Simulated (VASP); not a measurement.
# SbWSe3 in VASP: notebook, part 2 of 2

VASP 6.6.1.

### Step 3. Single point, PBE

This run uses another cell than the first one, of 23.18 Å³/atom.

INCAR reads:

```
ALGO = Normal
EDIFF = 1E-6
ENCUT = 500
GGA = PE
GGA_COMPAT = False
ISIF = 2
ISMEAR = 0
LASPH = True
LCHARG = False
LREAL = False
LWAVE = False
NBANDS = 26
NELM = 120
PREC = Accurate
SIGMA = 0.1
```

KPOINTS reads:

```
k-points
0
Gamma
  4 4 4
```

POSCAR reads:

```
SbWSe3
1.0
    4.8754288334      0.0000000000      0.0000000000
    0.0000000000      4.8754288334      0.0000000000
    0.0000000000      0.0000000000      4.8754288334
Sb W Se
1 1 3
Direct
    0.0000000000      0.0000000000      0.0000000000
    0.5000000000      0.5000000000      0.5000000000
    0.0000000000      0.5000000000      0.5000000000
    0.5000000000      0.0000000000      0.5000000000
    0.5000000000      0.5000000000      0.0000000000
```

Potentials or basis: VASP PAW PBE potentials, release 64 (Sb, W_sv, Se).

Command:

```
$ cat potpaw_PBE.64/Sb/POTCAR potpaw_PBE.64/W_sv/POTCAR potpaw_PBE.64/Se/POTCAR > POTCAR
$ mpirun -np 1 vasp_std > vasp.out
```

OUTCAR:

```text
EDIFF = 1E-6
   ENCUT = 500
   GGA = PE
   ISIF = 2
   ISMEAR = 0
   LASPH = True
   LREAL = False
   NELM = 120
   PREC = Accurate

 ion  position               nearest neighbor table
   1  0.000  0.000  0.000-
   2  0.500  0.500  0.500-   3 2.44   4 2.44   5 2.44   5 2.44   4 2.44   3 2.44
   3  0.000  0.500  0.500-   2 2.44   2 2.44
   4  0.500  0.000  0.500-   2 2.44   2 2.44
   5  0.500  0.500  0.000-   2 2.44   2 2.44

  LATTYP: Found a simple cubic cell.
 ALAT       =     4.8754288334

  Lattice vectors:

 A1 = (   4.8754288334,   0.0000000000,   0.0000000000)
 A2 = (   0.0000000000,   4.8754288334,   0.0000000000)
 A3 = (   0.0000000000,   0.0000000000,   4.8754288334)

Analysis of symmetry for initial positions (statically):
=====================================================================
 Subroutine PRICEL returns:
 Original cell was already a primitive cell.

 Routine SETGRP: Setting up the symmetry group for a
 simple cubic supercell.

 Subroutine GETGRP returns: Found 48 space group operations
 (whereof 48 operations were pure point group operations)
 out of a pool of 48 trial point group operations.

The static configuration has the point symmetry O_h .

Analysis of symmetry for dynamics (positions and initial velocities):
=====================================================================
 Subroutine PRICEL returns:
 Original cell was already a primitive cell.

 Routine SETGRP: Setting up the symmetry group for a
 simple cubic supercell.

 Subroutine GETGRP returns: Found 48 space group operations
 (whereof 48 operations were pure point group operations)
 out of a pool of 48 trial point group operations.

The dynamic configuration has the point symmetry O_h .
[... 105 lines left out ...]
   ISMEAR =     0;   SIGMA  =   0.10  broadening in eV -4-tet -1-fermi 0-gaus
   EFERMI_NEDOS =   21; number of points for ismear=-14 and -15
   IALGO  =     38    algorithm
   IMIX   =      4    mixing-type and parameters
     AMIX     =   0.40;   BMIX     =  1.00
     AMIX_MAG =   1.60;   BMIX_MAG =  1.00
  volume/ion in A,a.u.               =      23.18       156.41
  Fermi-wavevector in a.u.,A,eV,Ry     =   1.118912  2.114437 17.034004  1.251964
  Thomas-Fermi vector in A             =   2.255547
   LORBIT       =      0    0 simple, 1 ext, 2 COOP (PROOUT), +10 PAW based schemes
   GGA     = PE    functional components
   LHFCALC =     F    Hartree Fock is set to
   AEXX    =    0.0000 exact exchange contribution
   IVDW    =     0    specifies the selected vdW correction
   LEPSILON=     F    determine dielectric tensor
   LRPA    =     F    only Hartree local field effects (RPA)
 non-spin polarized calculation
 Gauss-broadening in eV      SIGMA  =   0.10
  energy-cutoff  :      500.00
  volume of cell :      115.89
 maximum number of plane-waves:      3016
 NGX is ok and might be reduce to    36

 number of electron      37.0000003 magnetization

 Free energy of the ion-electron system (eV)
  ---------------------------------------------------
  ext. energy  EPLUGINS =         0.00000000
  ---------------------------------------------------
  free energy    TOTEN  =       -25.59264559 eV

  energy without entropy =      -25.55825035  energy(sigma->0) =      -25.57544797

 E-fermi :   5.9303     XC(G=0): -10.2662

 val. band max:        5.9130241021   @ k =   0.2500   0.0000   0.0000
 cond. band min:       6.0075457112   @ k =   0.5000   0.5000   0.5000
 fundamental gap:      0.0945216091
 Fermi energy:         5.9302961355

 k-point     1 :       0.0000    0.0000    0.0000
  band No.  band energies     occupation
      1     -68.8880      2.00000
      2     -33.1678      2.00000
      3     -33.1678      2.00000
      4     -33.1678      2.00000
      5      -8.9911      2.00000
      6      -7.2266      2.00000
[... 279 lines left out ...]
     25      11.3187      0.00000
     26      11.3187      0.00000

------------------------ aborting loop because EDIFF is reached ----------------------------------------

  FORCE on cell =-STRESS in cart. coord.  units (eV):
  Direction    XX          YY          ZZ          XY          YZ          ZX
  --------------------------------------------------------------------------------------
  -------------------------------------------------------------------------------------
  Total        3.1697136      3.1697136      3.1697136     -0.0000000     -0.0000000     -0.0000000
  in kB       43.8219950     43.8219950     43.8219950     -0.0000000     -0.0000000     -0.0000000
  external PRESSURE =      43.8219950 kB  Pullay stress =       0.0000000 kB

 VOLUME and BASIS-vectors are now :
 -----------------------------------------------------------------------------
  energy-cutoff  :      500.00
  volume of cell :      115.89
      direct lattice vectors                 reciprocal lattice vectors
     4.875428833  0.000000000  0.000000000     0.205110162  0.000000000  0.000000000
     0.000000000  4.875428833  0.000000000     0.000000000  0.205110162  0.000000000
     0.000000000  0.000000000  4.875428833     0.000000000  0.000000000  0.205110162

 POSITION                                       TOTAL-FORCE (eV/Angst)
 -----------------------------------------------------------------------------------
      0.00000      0.00000      0.00000         0.000000      0.000000      0.000000
      2.43771      2.43771      2.43771         0.000000      0.000000      0.000000
      0.00000      2.43771      2.43771         0.000000      0.000000      0.000000
      2.43771      0.00000      2.43771         0.000000      0.000000      0.000000
      2.43771      2.43771      0.00000         0.000000      0.000000      0.000000
 -----------------------------------------------------------------------------------
    total drift:                                0.000000      0.000000      0.000000

  FREE ENERGIE OF THE ION-ELECTRON SYSTEM (eV)
  ---------------------------------------------------
  free  energy   TOTEN  =       -25.5926455878 eV

  energy  without entropy=      -25.5582503457  energy(sigma->0) =      -25.57544797
```

OSZICAR:

```text
N       E                     dE             d eps       ncg     rms          rms(c)
DAV:   1     0.250548921375E+03    0.25055E+03   -0.17789E+04   600   0.122E+03
DAV:   2    -0.936105487681E+01   -0.25991E+03   -0.25255E+03   614   0.290E+02
DAV:   3    -0.266160403762E+02   -0.17255E+02   -0.16783E+02   662   0.703E+01
DAV:   4    -0.269763963559E+02   -0.36036E+00   -0.35819E+00   580   0.104E+01
DAV:   5    -0.269811293217E+02   -0.47330E-02   -0.47321E-02   620   0.142E+00    0.220E+01
DAV:   6    -0.260411166591E+02    0.94001E+00   -0.78457E+00   554   0.149E+01    0.781E+00
DAV:   7    -0.258462241924E+02    0.19489E+00   -0.50158E+00   568   0.989E+00    0.734E+00
DAV:   8    -0.255952630568E+02    0.25096E+00   -0.85380E-01   560   0.456E+00    0.186E+00
DAV:   9    -0.255940190458E+02    0.12440E-02   -0.62489E-02   598   0.129E+00    0.590E-01
DAV:  10    -0.255935063036E+02    0.51274E-03   -0.13256E-02   554   0.719E-01    0.266E-01
DAV:  11    -0.255927176838E+02    0.78862E-03   -0.27202E-03   554   0.310E-01    0.872E-02
DAV:  12    -0.255926464245E+02    0.71259E-04   -0.23982E-04   542   0.109E-01    0.262E-02
DAV:  13    -0.255926479191E+02   -0.14946E-05   -0.19119E-05   612   0.276E-02    0.142E-02
DAV:  14    -0.255926473782E+02    0.54089E-06   -0.21068E-05   556   0.285E-02    0.120E-02
DAV:  15    -0.255926455373E+02    0.18409E-05   -0.42266E-06   478   0.133E-02    0.177E-03
DAV:  16    -0.255926455878E+02   -0.50442E-07   -0.25105E-07   288   0.284E-03
   1 F= -.25592646E+02 E0= -.25575448E+02  d E =-.343952E-01
```

stdout:

```text
POSCAR found type information on POSCAR SbW Se
 POSCAR found :  3 types and       5 ions
 scaLAPACK will be used
 LDA part: xc-table for (Slater+PW92), standard interpolation
 POSCAR, INCAR and KPOINTS ok, starting setup
 FFT: planning ... GRIDC
 FFT: planning ... GRID_SOFT
 FFT: planning ... GRID
 WAVECAR not read
 entering main loop
```

Run time: 35 s. Hardware: 1 thread of Intel Xeon 8481C, shared host; peak memory 0.22 GiB.

What came out:

- Free energy: -25.5926 eV
- Pressure: 4.4 GPa
- Band gap on the k mesh: zero (an odd number of electrons rules out a gap without spin polarisation)

Caveat: the cell stands under pressure; spin-orbit coupling is left out, which moves the levels of the heavy elements; an odd number of electrons without spin polarisation forces a metal; a magnetic or distorted state may lie lower.

### Step 4. Single point, PBE

INCAR reads:

```
SYSTEM = SbWSe3
ALGO = Normal
EDIFF = 1E-6
ENCUT = 500
GGA = PE
GGA_COMPAT = .FALSE.
ISIF = 2
ISMEAR = 0
LASPH = .TRUE.
LCHARG = .FALSE.
LREAL = .FALSE.
LWAVE = .FALSE.
NBANDS = 26
NELM = 120
PREC = Accurate
SIGMA = 0.1
```

KPOINTS reads:

```
k-points
0
G
  4 4 4
  0 0 0
```

POSCAR reads:

```
SbWSe3
1.0
    4.6993419216      0.0000000000      0.0000000000
    0.0000000000      4.6993419216      0.0000000000
    0.0000000000      0.0000000000      4.7582309181
Sb W Se
1 1 3
Direct
    0.0000000000      0.0000000000      0.0000000000
    0.5000000000      0.5000000000      0.5150000000
    0.5000000000      0.5000000000      0.9750000000
    0.0000000000      0.5000000000      0.4850000000
    0.5000000000      0.0000000000      0.4850000000
```

Potentials or basis: VASP PAW PBE potentials, release 64 (Sb, W_sv, Se).

Command:

```
$ cat potpaw_PBE.64/Sb/POTCAR potpaw_PBE.64/W_sv/POTCAR potpaw_PBE.64/Se/POTCAR > POTCAR
$ mpirun -np 1 vasp_std > vasp.out
```

OUTCAR:

```text
SYSTEM = SbWSe3
   EDIFF = 1E-6
   ENCUT = 500
   GGA = PE
   ISIF = 2
   ISMEAR = 0
   LASPH = .TRUE.
   LREAL = .FALSE.
   NELM = 120
   PREC = Accurate

 ion  position               nearest neighbor table
   1  0.000  0.000  0.000-
   2  0.500  0.500  0.515-   3 2.19   4 2.35   5 2.35   5 2.35   4 2.35   3 2.57
   3  0.500  0.500  0.975-   2 2.19   2 2.57
   4  0.000  0.500  0.485-   2 2.35   2 2.35
   5  0.500  0.000  0.485-   2 2.35   2 2.35

  LATTYP: Found a simple tetragonal cell.
 ALAT       =     4.6993419216
 C/A-ratio  =     1.0125313283

  Lattice vectors:

 A1 = (   4.6993419216,   0.0000000000,   0.0000000000)
 A2 = (   0.0000000000,   4.6993419216,   0.0000000000)
 A3 = (   0.0000000000,   0.0000000000,   4.7582309181)

Analysis of symmetry for initial positions (statically):
=====================================================================
 Subroutine PRICEL returns:
 Original cell was already a primitive cell.

[... 166 lines left out ...]

  energy without entropy =      -24.54650520  energy(sigma->0) =      -24.56394197

 E-fermi :   7.1161     XC(G=0): -10.7159

 val. band max:        7.1125536585   @ k =   0.5000   0.5000   0.5000
 cond. band min:       7.1194996512   @ k =   0.2500   0.0000   0.0000
 fundamental gap:      0.0069459928
 Fermi energy:         7.1160969029

 k-point     1 :       0.0000    0.0000    0.0000
  band No.  band energies     occupation
      1     -67.4440      2.00000
      2     -31.8983      2.00000
      3     -31.8453      2.00000
      4     -31.8453      2.00000
      5      -8.5027      2.00000
      6      -6.4236      2.00000
[... 511 lines left out ...]
     25      12.7113      0.00000
     26      12.7113      0.00000

------------------------ aborting loop because EDIFF is reached ----------------------------------------

  FORCE on cell =-STRESS in cart. coord.  units (eV):
  Direction    XX          YY          ZZ          XY          YZ          ZX
  --------------------------------------------------------------------------------------
  -------------------------------------------------------------------------------------
  Total       12.0552625     12.0552625     14.2918010      0.0000000      0.0000000     -0.0000000
  in kB      183.8093714    183.8093714    217.9103898      0.0000000      0.0000000     -0.0000000
  external PRESSURE =     195.1763775 kB  Pullay stress =       0.0000000 kB

 VOLUME and BASIS-vectors are now :
 -----------------------------------------------------------------------------
  energy-cutoff  :      500.00
  volume of cell :      105.08
      direct lattice vectors                 reciprocal lattice vectors
     4.699341922  0.000000000  0.000000000     0.212795752  0.000000000  0.000000000
     0.000000000  4.699341922  0.000000000     0.000000000  0.212795752  0.000000000
     0.000000000  0.000000000  4.758230918     0.000000000  0.000000000  0.210162142

 POSITION                                       TOTAL-FORCE (eV/Angst)
 -----------------------------------------------------------------------------------
      0.00000      0.00000      0.00000        -0.000000     -0.000000      0.570389
      2.34967      2.34967      2.45049         0.000000      0.000000     -3.425792
      2.34967      2.34967      4.63928        -0.000000     -0.000000      4.424818
      0.00000      2.34967      2.30774        -0.000000     -0.000000     -0.784708
      2.34967      0.00000      2.30774        -0.000000     -0.000000     -0.784708
 -----------------------------------------------------------------------------------
    total drift:                                0.000000      0.000000     -0.000149

  FREE ENERGIE OF THE ION-ELECTRON SYSTEM (eV)
  ---------------------------------------------------
  free  energy   TOTEN  =       -24.5813787296 eV

  energy  without entropy=      -24.5465052038  energy(sigma->0) =      -24.56394197
```

OSZICAR:

```text
N       E                     dE             d eps       ncg     rms          rms(c)
DAV:   1     0.265055999162E+03    0.26506E+03   -0.17737E+04  1080   0.123E+03
DAV:   2    -0.820980254669E+01   -0.27327E+03   -0.26459E+03  1120   0.298E+02
DAV:   3    -0.253515446555E+02   -0.17142E+02   -0.16834E+02  1160   0.727E+01
DAV:   4    -0.256406713139E+02   -0.28913E+00   -0.28751E+00  1044   0.101E+01
DAV:   5    -0.256447126177E+02   -0.40413E-02   -0.40403E-02  1136   0.138E+00    0.279E+01
DAV:   6    -0.247629944035E+02    0.88172E+00   -0.32946E+00   998   0.115E+01    0.113E+01
DAV:   7    -0.247971530412E+02   -0.34159E-01   -0.24128E+00  1012   0.739E+00    0.759E+00
DAV:   8    -0.245813109769E+02    0.21584E+00   -0.89770E-01  1010   0.493E+00    0.167E+00
DAV:   9    -0.245817232921E+02   -0.41232E-03   -0.29657E-02  1050   0.100E+00    0.460E-01
DAV:  10    -0.245813850688E+02    0.33822E-03   -0.24197E-03  1020   0.345E-01    0.169E-01
DAV:  11    -0.245813875466E+02   -0.24778E-05   -0.30856E-04  1052   0.112E-01    0.881E-02
DAV:  12    -0.245813795330E+02    0.80136E-05   -0.61256E-05  1044   0.489E-02    0.212E-02
DAV:  13    -0.245813815124E+02   -0.19794E-05   -0.29207E-05  1028   0.333E-02    0.134E-02
DAV:  14    -0.245813793312E+02    0.21813E-05   -0.12524E-05  1004   0.215E-02    0.691E-03
DAV:  15    -0.245813787296E+02    0.60156E-06   -0.20572E-06   758   0.976E-03
   1 F= -.24581379E+02 E0= -.24563942E+02  d E =-.348735E-01
```

stdout:

```text
POSCAR found type information on POSCAR SbW Se
 POSCAR found :  3 types and       5 ions
 scaLAPACK will be used
 LDA part: xc-table for (Slater+PW92), standard interpolation
 POSCAR, INCAR and KPOINTS ok, starting setup
 FFT: planning ... GRIDC
 FFT: planning ... GRID_SOFT
 FFT: planning ... GRID
 WAVECAR not read
 entering main loop
```

It took 42 s on 1 thread of Intel Xeon 8481C, shared host; peak memory 0.23 GiB.

Results:

```
Free energy            : -24.5814 eV
Pressure               : 19.5 GPa
Largest force          : 4.425 eV/Å
Band gap on the k mesh : zero (an odd number of electrons rules out a gap without spin polarisation)
```

Forces on the atoms (eV/Å):
```
Sb   0.000  0.000  0.570
W    0.000  0.000 -3.426
Se   0.000  0.000  4.425
Se   0.000  0.000 -0.785
Se   0.000  0.000 -0.785
```

Stress tensor (GPa, compression positive):
```
18.38  0.00  0.00
 0.00 18.38  0.00
 0.00  0.00 21.79
```

Levels at points of the mesh, in eV from the Fermi level:
```tsv
k point	band 14	band 15	band 16	band 17	band 18	band 19	band 20	band 21	band 22	band 23
(0.00, 0.00, 0.00)	-2.05	-1.97	-1.69	-1.69	-1.67	-0.90	-0.90	1.09	1.14	2.55
(0.50, 0.00, 0.00)	-2.81	-2.57	-1.93	-1.44	-0.93	-0.50	0.19	0.22	1.34	2.12
(0.50, 0.50, 0.00)	-3.91	-3.91	-3.40	-0.90	-0.01	1.40	1.49	1.49	1.85	2.09
(0.00, 0.00, 0.50)	-2.81	-1.98	-1.91	-1.20	-1.20	-0.91	0.23	0.23	1.24	2.21
(0.50, 0.00, 0.50)	-4.01	-3.99	-3.44	-0.84	-0.13	1.57	1.60	1.62	1.63	2.08
(0.50, 0.50, 0.50)	-5.95	-0.07	-0.07	0.00	0.00	0.04	0.08	4.09	4.18	4.18
```

Caveat: the cell stands under pressure; spin-orbit coupling is left out, which moves the levels of the heavy elements; an odd number of electrons without spin polarisation forces a metal; a magnetic or distorted state may lie lower.

### Step 5. Single point, PBE

This run uses another cell than the first one, of 24.27 Å³/atom.

INCAR reads:

```
SYSTEM = SbWSe3
ALGO = Normal
EDIFF = 1E-6
ENCUT = 500
GGA = PE
GGA_COMPAT = .False.
ISIF = 2
ISMEAR = 0
LASPH = .True.
LCHARG = .False.
LREAL = .False.
LWAVE = .False.
NBANDS = 26
NELM = 120
PREC = Accurate
SIGMA = 0.1
```

KPOINTS reads:

```
k-points
0
Gamma
  4 4 4
  0 0 0
```

POSCAR reads:

```
SbWSe3
1.0
    4.9511167347      0.0000000000      0.0000000000
    0.0000000000      4.9511167347      0.0000000000
    0.0000000000      0.0000000000      4.9511167347
Sb W Se
1 1 3
Direct
    0.0000000000      0.0000000000      0.0000000000
    0.5000000000      0.5000000000      0.5000000000
    0.0000000000      0.5000000000      0.5000000000
    0.5000000000      0.0000000000      0.5000000000
    0.5000000000      0.5000000000      0.0000000000
```

Command:

```
$ cat potpaw_PBE.64/Sb/POTCAR potpaw_PBE.64/W_sv/POTCAR potpaw_PBE.64/Se/POTCAR > POTCAR
$ mpirun -np 1 vasp_std > vasp.out
```

It took 25 s on 1 thread of Intel Xeon 8481C, shared host; peak memory 0.22 GiB.

Results (log left out):

- Free energy: -25.6643 eV
- Pressure: 0.0 GPa
- Band gap on the k mesh: zero (an odd number of electrons rules out a gap without spin polarisation)

Levels at points of the mesh, in eV from the Fermi level:
| k point | band 14 | band 15 | band 16 | band 17 | band 18 | band 19 | band 20 | band 21 | band 22 | band 23 |
| --- | --- | --- | --- | --- | --- | --- | --- | --- | --- | --- |
| (0.00, 0.00, 0.00) | -1.63 | -1.54 | -1.54 | -1.54 | -1.42 | -1.42 | -1.42 | 0.63 | 0.63 | 2.03 |
| (0.50, 0.00, 0.00) | -2.23 | -1.91 | -1.49 | -1.13 | -1.13 | -0.72 | 0.18 | 0.18 | 0.68 | 1.78 |
| (0.50, 0.50, 0.00) | -3.41 | -3.41 | -3.28 | -0.54 | -0.11 | 1.14 | 1.27 | 1.27 | 1.53 | 1.54 |
| (0.50, 0.50, 0.50) | -5.34 | -0.07 | -0.07 | -0.07 | 0.06 | 0.06 | 0.06 | 3.34 | 3.34 | 3.34 |

Caveat: spin-orbit coupling is left out, which moves the levels of the heavy elements; an odd number of electrons without spin polarisation forces a metal; a magnetic or distorted state may lie lower.

### Step 6. The runs side by side

```tsv
spin	cell	gap on the mesh (eV)	pressure (GPa)	largest force (eV/Å)
collinear, zero start	a = 4.699, b = 4.699, c = 4.758 Å, 5 atoms, atomic positions A	none	19.5	4.43
off	a = 4.875 Å, 5 atoms, atomic positions B	none	4.4	-
off	a = 4.699, b = 4.699, c = 4.758 Å, 5 atoms, atomic positions A	none	19.5	4.42
off	a = 4.951 Å, 5 atoms, atomic positions B	none	0.0	-
```

Alike in all rows: task single point; level PBE; potentials or basis VASP PAW PBE potentials, release 64 (Sb, W_sv, Se); k mesh 4 × 4 × 4; cutoff (eV) 500; smearing gaussian 0.1 eV.

Caveats: spin-orbit coupling is left out, which moves the levels of the heavy elements; the cell stands under pressure (at least some runs); an odd number of electrons without spin polarisation forces a metal (at least some runs); a magnetic or distorted state may lie lower (at least some runs); no moment was typed at the start, so none could form (at least some runs); forces of over 1 eV/Å act on the atoms, so gaps and moduli don't describe the material at rest (at least some runs).

Absolute energies hang on the potentials; compare differences alone.

The gap in the log of VASP goes by the Fermi energy; the results here count the filled bands.